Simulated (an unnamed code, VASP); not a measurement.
# Cu: VASP beside the unnamed code

```
CELL_PARAMETERS angstrom
2.59508 0.00000 0.00000
0.00000 2.59508 0.00000
0.00000 0.00000 29.68000
ATOMIC_POSITIONS crystal
Cu 0.00000 0.00000 0.26129
Cu 0.50000 0.50000 0.31951
Cu 0.00000 0.00000 0.37990
Cu 0.50000 0.50000 0.43997
Cu 0.00000 0.00000 0.50000
Cu 0.50000 0.50000 0.56003
Cu 0.00000 0.00000 0.62010
Cu 0.50000 0.50000 0.68049
Cu 0.00000 0.00000 0.73871
```

Alike in both runs: functional PBE; k mesh 16 × 16 × 1; occupations gaussian, width 0.1 eV; no spin polarisation.

The unnamed code relaxed the structure, and its values are those at the end. VASP's run is a single point on that final structure, the one shown.

|  | VASP | unnamed code |
| --- | --- | --- |
| version | VASP 6.6.1 | unnamed code |
| potentials or method | VASP PAW PBE potentials, release 64 (Cu) | scalar-relativistic, plane waves, PAW |
| plane-wave cutoff (eV) | 520 | 420 |
| valence electrons in the cell | 99 | 171 |

The unnamed code gave:

```
rms of the force components (eV/Å) : 0.000
```

Question: Which values does VASP return?

Answer: rms of the force components (eV/Å): 0.007.

The functional is the same, so the differences come from potentials, cutoffs and numerics. VASP's potentials hold 99 valence electrons a cell and the unnamed code's 171, so a difference there can come from the potentials and not from the codes.

How long it took:

|  | VASP | unnamed code |
| --- | --- | --- |
| wall time | not given | 53 s |
| run on | 1 core | 8 threads |
| processor | Intel Xeon 8259CL | Intel Xeon Platinum 8488C (Sapphire Rapids) |
| launch command | `mpirun -np 1 vasp_std > vasp.out` | `dft run input.yaml --threads 8 --pin off --max-ram 20480MiB --backend cpu --events-out ev --progress --plain --runs-dir out` |

Each time is that of a single run on a shared host, so it is rough. The unnamed code's time covers its whole relaxation, of 7 steps. The unnamed code was a development build. These times show the scale of the cost.
